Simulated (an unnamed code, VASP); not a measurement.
## LiBr: VASP beside the unnamed code

```
CELL_PARAMETERS angstrom
0.00000 2.74450 2.74450
2.74450 0.00000 2.74450
2.74450 2.74450 0.00000
ATOMIC_POSITIONS crystal
Li 0.00000 0.00000 0.00000
Br 0.50000 0.50000 0.50000
```

Alike in both runs: task electric field gradients; functional r2SCAN; k mesh 8 × 8 × 8; occupations fermi-dirac, width 0.03 eV; no spin polarisation.

```csv
,VASP,unnamed code
version,VASP 6.6.1,unnamed code
potentials or method,"VASP PAW PBE potentials, release 64 (Li_sv, Br)","PAW with the unnamed code's default frozen-core files, scalar-relativistic"
plane-wave cutoff (eV),720,500
valence electrons in the cell,10,10
```

The unnamed code gave:

- gap on the k mesh at the Fermi level (eV): 5.85
- pressure (GPa): -0.1

Problem. What did VASP give for the same quantities?

Solution. gap on the k mesh at the Fermi level (eV): 5.91; pressure (GPa): -0.6.

VASP's potentials were made for PBE, not for r2SCAN.

Time and hardware:

|  | VASP | unnamed code |
| --- | --- | --- |
| wall time | not given | 5.9 s |
| run on | 1 core | 1 thread |
| processor | AMD EPYC 7R13 (Zen 3) | Arm Neoverse V1 |
| launch command | `mpirun -np 1 vasp_std > vasp.out` | `dft run input.yaml --threads 1 --pin off --max-ram 2048MiB --backend cpu --events-out ev --progress --plain --runs-dir out` |

Each run was timed once on a host shared with other jobs, which can slow it. A time includes anything else that the run computed. The unnamed code was a development build. These times show the scale of the cost.
